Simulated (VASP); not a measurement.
# PtSe2 in VASP: single point with PBE+D3(BJ)

Aim: the single point of PtSe2 with PBE+D3(BJ).

All numbers are computed with VASP 6.6.1; they aren't measurements. Logs are shortened: lines on timing, memory, paths and dates and some standing lists are left out, and cuts for length are marked.

## (1) The cell of the first run

The cell holds a slab with vacuum, 9 atoms: a = 6.416 Å, b = 6.416 Å, c = 20.820 Å, α = 90.00°, β = 90.00°, γ = 120.00°.

## (2) Single point, PBE+D3(BJ)

INCAR

```
  ALGO = Normal
  DIPOL = 0.5 0.5 0.418
  EDIFF = 1E-6
  ENCUT = 400
  GGA = PE
  GGA_COMPAT = F
  IDIPOL = 3
  ISIF = 2
  ISMEAR = 0
  IVDW = 12
  LASPH = T
  LCHARG = F
  LDIPOL = T
  LREAL = F
  LWAVE = F
  NBANDS = 43
  NELM = 120
  NELMDL = -8
  PREC = Accurate
  SIGMA = 0.04
```

KPOINTS

```
k-points
0
Gamma
  6 6 1
```

POSCAR

```
PtSe2
1.0
    5.5563566622      3.2079640582      0.0000000000
   -5.5563566622      3.2079640582      0.0000000000
    0.0000000000      0.0000000000     20.8200000000
Se Pt
6 3
Direct
    0.3333330000      0.3333330000      0.3545123850
    0.6655739566      0.9987446016      0.3544138067
   -0.0005026004      0.6653901395      0.3545734390
    0.3319553827      0.9993967073      0.4818212789
    0.6670419369      0.6661629767      0.4814743165
   -0.0008514077      0.3319073688      0.4816273084
   -0.0003976195     -0.0007556470      0.4179249519
    0.3327849029      0.6660375900      0.4183963922
    0.6659426290      0.3321782115      0.4182020075
```

Potentials or basis: VASP PAW PBE potentials, release 64 (Se, Pt).

Launch:

```bash
$ cat potpaw_PBE.64/Se/POTCAR potpaw_PBE.64/Pt/POTCAR > POTCAR
$ mpirun -np 1 vasp_std > vasp.out
```

OUTCAR:

```text
EDIFF = 1E-6
   ENCUT = 400
   GGA = PE
   ISIF = 2
   ISMEAR = 0
   IVDW = 12
   LASPH = T
   LREAL = F
   NELM = 120
   NELMDL = -8
   PREC = Accurate
 IVDW          = 12

 ion  position               nearest neighbor table
   1  0.333  0.333  0.355-   9 2.52   7 2.52   8 2.52
   2  0.666  0.999  0.354-   8 2.52   7 2.52   9 2.52
   3  0.999  0.665  0.355-   7 2.52   8 2.52   9 2.52
   4  0.332  0.999  0.482-   7 2.51   8 2.52   9 2.52
   5  0.667  0.666  0.481-   7 2.51   9 2.51   8 2.51
   6  0.999  0.332  0.482-   9 2.51   7 2.51   8 2.51
   7  1.000  0.999  0.418-   5 2.51   4 2.51   6 2.51   3 2.52   1 2.52   2 2.52
   8  0.333  0.666  0.418-   6 2.51   5 2.51   3 2.52   4 2.52   2 2.52   1 2.52
   9  0.666  0.332  0.418-   5 2.51   6 2.51   1 2.52   4 2.52   3 2.52   2 2.52

  LATTYP: Found a hexagonal cell.
 ALAT       =     6.4159280511
 C/A-ratio  =     3.2450488588

  Lattice vectors:

 A1 = (   5.5563566622,   3.2079640582,   0.0000000000)
 A2 = (  -5.5563566622,   3.2079640582,   0.0000000000)
 A3 = (   0.0000000000,   0.0000000000,  20.8200000000)

Analysis of symmetry for initial positions (statically):
=====================================================================
 Subroutine PRICEL returns:
 Original cell was already a primitive cell.

 Routine SETGRP: Setting up the symmetry group for a
 hexagonal supercell.

 Subroutine GETGRP returns: Found  1 space group operations
 (whereof  1 operations were pure point group operations)
 out of a pool of 24 trial point group operations.

The static configuration has the point symmetry C_1 .

Analysis of symmetry for dynamics (positions and initial velocities):
=====================================================================
 Subroutine PRICEL returns:
 Original cell was already a primitive cell.

 Routine SETGRP: Setting up the symmetry group for a
 hexagonal supercell.

 Subroutine GETGRP returns: Found  1 space group operations
 (whereof  1 operations were pure point group operations)
 out of a pool of 24 trial point group operations.

The dynamic configuration has the point symmetry C_1 .

 Subroutine INISYM returns: Found  1 space group operations
 (whereof  1 operations are pure point group operations),
 and found     1 'primitive' translations

----------------------------------------------------------------------------------------

                                     Primitive cell

  volume of cell :     742.2160

  direct lattice vectors                    reciprocal lattice vectors
     5.556356662  3.207964058  0.000000000     0.089987024  0.155862095  0.000000000
    -5.556356662  3.207964058  0.000000000    -0.089987024  0.155862095  0.000000000
     0.000000000  0.000000000 20.820000000     0.000000000  0.000000000  0.048030740

  length of vectors
     6.415928051  6.415928051 20.820000000     0.179974046  0.179974046  0.048030740

  position of ions in fractional coordinates (direct lattice)
     0.333333000  0.333333000  0.354512385
     0.665573957  0.998744602  0.354413807
     0.999497400  0.665390139  0.354573439
     0.331955383  0.999396707  0.481821279
     0.667041937  0.666162977  0.481474316
     0.999148592  0.331907369  0.481627308
     0.999602381  0.999244353  0.417924952
     0.332784903  0.666037590  0.418396392
     0.665942629  0.332178212  0.418202007

  ion indices of the primitive-cell ions
   primitive index   ion index
                 1           1
                 2           2
                 3           3
                 4           4
                 5           5
                 6           6
                 7           7
                 8           8
                 9           9

----------------------------------------------------------------------------------------

 KPOINTS: k-points

Automatic generation of k-mesh.
 Grid dimensions read from file:
 generate k-points for:    6    6    1

 Generating k-lattice:

  Cartesian coordinates                     Fractional coordinates (reciprocal lattice)
     0.014997837  0.025977016  0.000000000     0.166666667  0.000000000  0.000000000
    -0.014997837  0.025977016  0.000000000     0.000000000  0.166666667  0.000000000
     0.000000000  0.000000000  0.048030740     0.000000000  0.000000000  1.000000000

  Length of vectors
     0.029995674  0.029995674  0.048030740

  Shift w.r.t. Gamma in fractional coordinates (k-lattice)
     0.000000000  0.000000000  0.000000000

 Subroutine IBZKPT returns following result:
 ===========================================

 Found     20 irreducible k-points:

 Following reciprocal coordinates:
            Coordinates               Weight
  0.000000  0.000000  0.000000      1.000000
  0.166667  0.000000  0.000000      2.000000
  0.000000  0.166667  0.000000      2.000000
 -0.166667  0.166667  0.000000      2.000000
  0.333333  0.000000  0.000000      2.000000
  0.000000  0.333333  0.000000      2.000000
[... 12 lines left out ...]
  0.500000 -0.166667  0.000000      2.000000
  0.333333  0.333333  0.000000      2.000000
   k-points           NKPTS =     20   k-points in BZ     NKDIM =     20   number of bands    NBANDS=     43
   number of dos      NEDOS =    301   number of ions     NIONS =      9
   total plane-waves  NPLWV = 246960
   dimension x,y,z NGX =    42 NGY =   42 NGZ =  140
   dimension x,y,z NGXF=    84 NGYF=   84 NGZF=  280
   ions per type =               6   3
   NGX,Y,Z   is equivalent  to a cutoff of  10.88, 10.88, 11.18 a.u.
   NGXF,Y,Z  is equivalent  to a cutoff of  21.77, 21.77, 22.36 a.u.
 SYSTEM =  unknown system
   PREC   = accura    normal or accurate (medium, high low for compatibility)
   ISTART =      0    job   : 0-new  1-cont  2-samecut
   ICHARG =      2    charge: 1-file 2-atom 10-const
   ISPIN  =      1    spin polarized calculation?
   LNONCOLLINEAR =      F non collinear calculations
   LSORBIT =      F    spin-orbit coupling
   LASPH  =      T    aspherical Exc in radial PAW
   ENCUT  =  400.0 eV  29.40 Ry    5.42 a.u.  10.46 10.46 33.95*2*pi/ulx,y,z
   NELM   =    120;   NELMIN=  2; NELMDL= -8     # of ELM steps
   EDIFF  = 0.1E-05   stopping-criterion for ELM
   LREAL  =      F    real-space projection
   EDIFFG = 0.1E-04   stopping-criterion for IOM
   NSW    =      0    number of steps for IOM
   IBRION =     -1    ionic relax: 0-MD 1-quasi-New 2-CG
   NFREE  =      0    steps in history (QN), initial steepest desc. (CG)
   ISIF   =      2    stress and relaxation
   ISYM   =      2    0-nonsym 1-usesym 2-fastsym
   POTIM  = 0.5000    time-step for ionic-motion
   TEBEG  =    0.0;   TEEND  =   0.0 temperature during run
   PSTRESS=    0.0 pullay stress
   NELECT =      66.0000    total number of electrons
   NUPDOWN=      -1.0000    fix difference up-down
   EMIN   =  10.00;   EMAX   =-10.00  energy-range for DOS
   EFERMI =   0.00;   METHOD = LEGACY
   ISMEAR =     0;   SIGMA  =   0.04  broadening in eV -4-tet -1-fermi 0-gaus
   EFERMI_NEDOS =   21; number of points for ismear=-14 and -15
   IALGO  =     38    algorithm
   IMIX   =      4    mixing-type and parameters
     AMIX     =   0.40;   BMIX     =  1.00
     AMIX_MAG =   1.60;   BMIX_MAG =  1.00
  volume/ion in A,a.u.               =      82.47       556.52
  Fermi-wavevector in a.u.,A,eV,Ry     =   0.730712  1.380845  7.264688  0.533940
  Thomas-Fermi vector in A             =   1.822749
   LORBIT       =      0    0 simple, 1 ext, 2 COOP (PROOUT), +10 PAW based schemes
   GGA     = PE    functional components
   LHFCALC =     F    Hartree Fock is set to
   AEXX    =    0.0000 exact exchange contribution
   IVDW    =    12    specifies the selected vdW correction
   LEPSILON=     F    determine dielectric tensor
   LRPA    =     F    only Hartree local field effects (RPA)
 non-spin polarized calculation
 Gauss-broadening in eV      SIGMA  =   0.04
  energy-cutoff  :      400.00
  volume of cell :      742.22
 maximum number of plane-waves:     13536
 NGX is ok and might be reduce to    42
   NGX = 21   NGY = 21   NGZ = 67

 dipolmoment           0.000000      0.000000     -0.000009 electrons x Angstroem

 number of electron      66.0000011 magnetization

 dipolmoment           0.000000      0.000000      0.000043 electrons x Angstroem

 Free energy of the ion-electron system (eV)
  ---------------------------------------------------
  ext. energy  EPLUGINS =         0.00000000
  ---------------------------------------------------
  free energy    TOTEN  =       -42.85580547 eV

  energy without entropy =      -42.85580547  energy(sigma->0) =      -42.85580547

 E-fermi :  -2.7124     XC(G=0):  -3.2651

 val. band max:       -2.9223537827   @ k =  -0.1667   0.1667   0.0000
 cond. band min:      -1.4856858839   @ k =   0.3333   0.1667   0.0000
 fundamental gap:      1.4366678989
 Fermi energy:        -2.7123632732

 k-point     1 :       0.0000    0.0000    0.0000
  band No.  band energies     occupation
      1     -16.9847      2.00000
      2     -15.3205      2.00000
      3     -15.3142      2.00000
      4     -15.3102      2.00000
      5     -15.3052      2.00000
      6     -15.2108      2.00000
[... 35 lines left out ...]
     42       2.6781      0.00000
     43       2.7637      0.00000

 k-point     2 :       0.1667    0.0000    0.0000
  band No.  band energies     occupation
      1     -16.8845      2.00000
      2     -15.4250      2.00000
      3     -15.3730      2.00000
      4     -15.3163      2.00000
      5     -15.3000      2.00000
      6     -15.2154      2.00000
[... 820 lines left out ...]
 k-point    20 :       0.3333    0.3333    0.0000
  band No.  band energies     occupation
      1     -15.9970      2.00000
      2     -15.9898      2.00000
      3     -15.9839      2.00000
      4     -15.2687      2.00000
      5     -15.2669      2.00000
      6     -15.2651      2.00000
[... 35 lines left out ...]
     42       2.0529      0.00000
     43       3.5572      0.00000

------------------------ aborting loop because EDIFF is reached ----------------------------------------

 vacuum level on the upper side and lower side of the slab       (xc-potential included)        -0.132        -0.133

 Edisp (eV)   -2.69455

 E8    (eV) :    -1.2369

  FORCE on cell =-STRESS in cart. coord.  units (eV):
  Direction    XX          YY          ZZ          XY          YZ          ZX
  --------------------------------------------------------------------------------------
  -------------------------------------------------------------------------------------
  Total       0.24215     0.23189     0.13924     0.00879     0.00970     0.01670
  in kB       0.52271     0.50056     0.30056     0.01898     0.02094     0.03605
  external pressure =        0.44 kB  Pullay stress =        0.00 kB

 VOLUME and BASIS-vectors are now :
 -----------------------------------------------------------------------------
  energy-cutoff  :      400.00
  volume of cell :      742.22
      direct lattice vectors                 reciprocal lattice vectors
     5.556356662  3.207964058  0.000000000     0.089987024  0.155862095  0.000000000
    -5.556356662  3.207964058  0.000000000    -0.089987024  0.155862095  0.000000000
     0.000000000  0.000000000 20.820000000     0.000000000  0.000000000  0.048030740

 POSITION                                       TOTAL-FORCE (eV/Angst)
 -----------------------------------------------------------------------------------
      0.00000      2.13864      7.38095        -0.002215     -0.009000     -0.013339
     -1.85121      5.33907      7.37890        -0.006493      0.003298      0.000425
      1.85642      5.34090      7.38222         0.005341      0.003056     -0.022869
     -3.70854      4.27093     10.03152         0.026134      0.013328      0.022144
      0.00488      4.27687     10.02430        -0.018416     -0.013869      0.072109
      3.70743      4.26998     10.02748         0.001277      0.005229      0.049096
      0.00199      6.41223      8.70120        -0.014414     -0.005717     -0.017039
     -1.85167      3.20419      8.71101         0.013802     -0.007399     -0.051742
      1.85451      3.20194      8.70697        -0.005016      0.011076     -0.038786
 -----------------------------------------------------------------------------------
    total drift:                                0.000037      0.000008     -0.000943

  FREE ENERGIE OF THE ION-ELECTRON SYSTEM (eV)
  ---------------------------------------------------
  free  energy   TOTEN  =       -45.5503595843 eV

  energy  without entropy=      -45.5503595843  energy(sigma->0) =      -45.55035958

 vacuum level on the upper side and lower side of the slab         2.591         2.591
```

Wall time 26 min (1 thread of Intel Xeon 8259CL, shared host); peak memory 0.74 GiB.

What came out:

* Free energy: -45.5504 eV
* Largest force: 0.076 eV/Å
* Band gap on the k mesh: 1.44 eV
* Dispersion energy per atom: -0.299 eV

Forces in eV/Å, atoms in the order of the input:
```
Se  -0.002 -0.009 -0.013
Se  -0.006  0.003  0.000
Se   0.005  0.003 -0.023
Se   0.026  0.013  0.022
Se  -0.018 -0.014  0.072
Se   0.001  0.005  0.049
Pt  -0.014 -0.006 -0.017
Pt   0.014 -0.007 -0.052
Pt  -0.005  0.011 -0.039
```

Levels at points of the mesh, in eV from the valence-band top:
```csv
k point,band 29,band 30,band 31,band 32,band 33,band 34,band 35,band 36,band 37,band 38
"(0.00, 0.00, 0.00)",-0.99,-0.98,-0.68,0.00,0.00,1.76,1.77,1.77,1.78,2.97
"(0.50, 0.00, 0.00)",-0.91,-0.72,-0.71,-0.09,-0.09,1.72,1.73,1.84,1.85,2.41
"(0.00, 0.50, 0.00)",-0.91,-0.72,-0.71,-0.10,-0.09,1.72,1.73,1.84,1.84,2.41
"(0.50, 0.50, 0.00)",-0.91,-0.72,-0.71,-0.09,-0.09,1.72,1.73,1.84,1.85,2.41
```

Caveat: spin-orbit coupling is left out, which moves the levels of the heavy elements.
